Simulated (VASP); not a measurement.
The system is Ti2Co.

```
CELL_PARAMETERS angstrom
0.00000 3.36500 3.36500
3.36500 0.00000 3.36500
3.36500 3.36500 0.00000
ATOMIC_POSITIONS crystal
Ti 0.12500 0.12500 0.12500
Ti 0.62500 0.12500 0.12500
Ti 0.12500 0.12500 0.62500
Ti 0.12500 0.62500 0.12500
Co 0.50000 0.50000 0.50000
Co 0.75000 0.75000 0.75000
```

| Property | Result |
| --- | --- |
| Program | VASP 6.6.1 |
| Task | relaxation of cell and atoms |
| Functional | PBEsol |
| Potentials or basis | VASP PAW PBE potentials, release 64 (Ti_sv, Co) |
| Cutoff | 600 eV |
| k mesh | 10 × 10 × 10 |
| Occupations | gaussian, width 0.1 eV |
| Spin | no spin polarisation |

At the start: pressure 14.3 GPa; volume 12.70 Å³/atom.

Task: Where does the relaxation end?

Result: Over 5 steps the energy falls by 109.6 meV/atom and the volume is 14.01 Å³/atom (+10.3 %); space group Fd-3m (No. 227, to 0.1 Å) before and after.

Step by step:
| step | energy change (eV) | largest force (eV/Å) | pressure (GPa) | volume (Å³) |
| --- | --- | --- | --- | --- |
| 1 | 0.0000 | 0.0000 | 14.35 | 76.21 |
| 2 | -0.5220 | 0.0000 | -7.09 | 89.45 |
| 3 | -0.6291 | 0.0000 | -3.54 | 86.58 |
| 4 | -0.6572 | 0.0000 | -0.21 | 84.23 |
| 5 | -0.6573 | 0.0000 | -0.01 | 84.06 |

Final structure:
```
CELL_PARAMETERS angstrom
0.00000 3.47692 3.47692
3.47692 0.00000 3.47692
3.47692 3.47692 0.00000
ATOMIC_POSITIONS crystal
Ti 0.12500 0.12500 0.12500
Ti 0.62500 0.12500 0.12500
Ti 0.12500 0.12500 0.62500
Ti 0.12500 0.62500 0.12500
Co 0.50000 0.50000 0.50000
Co 0.75000 0.75000 0.75000
```

Caveat: the PAW data sets were made with another functional, which shifts forces and pressure a little; the run has no spin polarisation.

Time and hardware: the PBEsol cell relaxation behind this (6 atoms in its input) took 31 min of wall time on one MPI rank of Intel Xeon 6975P-C (Granite Rapids). The command was `mpirun -np 1 vasp_std > vasp.out`. The host was shared with other jobs.
